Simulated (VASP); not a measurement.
Input of a VASP 6.6.1 run:

POSCAR

```
InAs
1.0
    0.0000000000      3.0535620000      3.0535620000
    3.0535620000      0.0000000000      3.0535620000
    3.0535620000      3.0535620000      0.0000000000
In As
1 1
Direct
    0.7500000000      0.7500000000      0.7500000000
    0.0000000000      0.0000000000      0.0000000000
```

The input INCAR.step1:

```
ALGO = Normal
EDIFF = 1E-5
ENCUT = 550
GGA = PE
GGA_COMPAT = F
ISMEAR = -1
LASPH = T
LCHARG = F
LREAL = F
LWAVE = T
NBANDS = 16
NELM = 120
PREC = Accurate
SIGMA = 0.1
```

File INCAR.step2:

```
ALGO = Normal
EDIFF = 1E-6
ENCUT = 550
GGA_COMPAT = F
ISIF = 2
ISMEAR = -1
ISTART = 1
LASPH = T
LCHARG = T
LELF = T
LMIXTAU = T
LREAL = F
LVHAR = T
LWAVE = F
METAGGA = R2SCAN
NBANDS = 16
NELM = 120
PREC = Accurate
SIGMA = 0.1
```

The input KPOINTS:

```
k-points
0
Gamma
  6 6 6
```

Potentials or basis: VASP PAW PBE potentials, release 64 (In_d, As).

Run with:

```sh
$ cat potpaw_PBE.64/In_d/POTCAR potpaw_PBE.64/As/POTCAR > POTCAR
$ cp INCAR.step1 INCAR
$ mpirun -np 1 vasp_std > vasp.out
$ cp INCAR.step2 INCAR
$ mpirun -np 1 vasp_std > vasp.out
```

Q: What does it give for the band gap on the k mesh?

A: 0.08 eV.

Q: Predict the pressure.

A: 0.1 GPa.

Caveat: semilocal functionals underestimate gaps, and a narrow one can read as zero; the PAW data sets were made with another functional, which shifts forces and pressure a little; spin-orbit coupling is left out, which moves the levels of the heavy elements.

The r2SCAN single point behind this (2 atoms in its input) took 75 s of wall time on one MPI rank of Intel Xeon 8481C. The host was shared, so the time is rough.
